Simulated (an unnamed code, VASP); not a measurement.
W2C3 in VASP and in the unnamed code

INCAR

```
SYSTEM = W2C3
ALGO = Normal
EDIFF = 1E-7
EDIFFG = -0.08
ENCUT = 600
GGA = PE
GGA_COMPAT = .False.
IBRION = 2
ISIF = 3
ISMEAR = 0
LASPH = .True.
LCHARG = .False.
LREAL = .False.
LWAVE = .False.
NELM = 120
NELMIN = 4
NSW = 36
PREC = Accurate
SIGMA = 0.2
```

Contents of KPOINTS:

```
k-points
0
Gamma
  4 4 4
  0 0 0
```

The input POSCAR:

```
W2C3
1.0
    2.8415213300      1.6405531100      2.2946287300
   -2.8415213300      1.6405531100      2.2946287300
    0.0000000000     -3.2811062100      2.2946287300
W C
2 3
Direct
    0.2599999900      0.2599999900      0.2599999900
    0.7400000100      0.7400000100      0.7400000100
    0.0000000000      0.2500000000      0.7500000000
    0.7500000000      0.0000000000      0.2500000000
    0.2500000000      0.7500000000      0.0000000000
```

Input for the unnamed code:

```yaml
crystal:
  lattice:
    - [2.84152133, 1.64055311, 2.29462873]
    - [-2.84152133, 1.64055311, 2.29462873]
    - [0.0, -3.28110621, 2.29462873]
  atoms:
    - { symbol: W, position: [0.25999999, 0.25999999, 0.25999999] }
    - { symbol: W, position: [0.74000001, 0.74000001, 0.74000001] }
    - { symbol: C, position: [0.0, 0.25, 0.75] }
    - { symbol: C, position: [0.75, 0.0, 0.25] }
    - { symbol: C, position: [0.25, 0.75, 0.0] }
basis:
  ecutwfc: 420
kpoints:
  mp_grid: { grid: [4, 4, 4] }
hamiltonian:
  xc: pbe
scf:
  occupations: { method: gaussian, width: 0.2 }
  lower_state_search: "off"
output:
  forces: true
  stress: true
  eigenvalues: true
relax:
  adjacent_minimum: "off"
  f_tol: 0.08
  max_steps: 16
  cell: { stress_tol: 0.8 }
```

Alike in both runs: task relaxation of cell and atoms; functional PBE; k mesh 4 × 4 × 4; occupations gaussian, width 0.2 eV; no spin polarisation.

|  | VASP | unnamed code |
| --- | --- | --- |
| version | VASP 6.6.1 | unnamed code |
| potentials or method | VASP PAW PBE potentials, release 64 (W_sv, C) | scalar-relativistic, plane waves, PAW |
| plane-wave cutoff (eV) | 600 | 420 |
| valence electrons in the cell | 40 | 40 |

```csv
,VASP,unnamed code,unnamed code less VASP
"gap on the k mesh at the Fermi level, each at its own relaxed structure (eV)",0.18,0.19,+0.007
relaxed volume (Å³/atom),11.70,11.67,-0.028
relaxed length of the cell vector where the two differ most in proportion (Å),3.893,3.891,-0.0020
```

Spin-orbit coupling is off throughout.

How long it took:

|  | VASP | unnamed code |
| --- | --- | --- |
| wall time | not given | 54 s |
| run on | 1 core | 1 thread |
| processor | AMD EPYC (Zen 3) | Intel Xeon Platinum 8259CL (Skylake/Cascade Lake) |
| launch command | `mpirun -np 1 vasp_std > vasp.out` | `dft run input.yaml --threads 1 --pin off --max-ram 2560MiB --backend cpu --events-out ev --progress --plain --runs-dir out` |

Each run was timed once on a shared host, so it is rough. The unnamed code's time covers its whole relaxation, of 11 steps. The unnamed code was a development build. These times show the scale of the cost.
